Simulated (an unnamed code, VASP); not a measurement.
Two plane-wave programs on Mg3Te

```
Te Mg
1.0
    -2.18132    2.18132    5.38609
     2.18132   -2.18132    5.38609
     2.18132    2.18132   -5.38609
Te Mg
1 3
Cartesian
  0.0000 0.0000 0.0000
  2.1813 0.0000 2.6930
  0.0000 2.1813 2.6930
  0.0000 0.0000 5.3861
```

Alike in both runs: task single point; functional r2SCAN; k mesh 9 × 9 × 9; occupations fermi-dirac, width 0.05 eV; no spin polarisation.

```csv
,VASP,unnamed code
version,VASP 6.6.1,unnamed code
potentials or method,"VASP PAW PBE potentials, release 64 (Te, Mg)",unnamed-code PAW
plane-wave cutoff (eV),520,500
valence electrons in the cell,12,46
```

The unnamed code gave:

| Item | Value |
| --- | --- |
| gap on the k mesh at the Fermi level (eV) | none |
| pressure (GPa) | -2.7 |
| traceless stress, the component that is largest in VASP (GPa) | 0.77 |

Problem. What did VASP give for the same quantities?

Solution. gap on the k mesh at the Fermi level (eV): none; pressure (GPa): -2.9; traceless stress, the component that is largest in VASP (GPa): 0.78.

VASP's potentials were made for PBE, not for r2SCAN. A gap of «none» marks a metal or a gap that the smearing closes. VASP's potentials hold 12 valence electrons a cell and the unnamed code's 46, so a difference there can come from the potentials and not from the codes.

Neither program's run includes spin-orbit coupling.

How long it took:

|  | VASP | unnamed code |
| --- | --- | --- |
| wall time | not given | 25 s |
| run on | 1 core | 2 threads |
| processor | Intel Xeon 6975P-C (Granite Rapids) | AMD EPYC 7571 |
| launch command | `mpirun -np 1 vasp_std > vasp.out` | `dft run input.yaml --threads 2 --pin off --max-ram 5632MiB --backend cpu --events-out ev --progress --plain --runs-dir out` |

Each run was timed once on a shared host, so it is rough. A time includes anything else that the run computed. The unnamed code was a development build. These times show the scale of the cost.
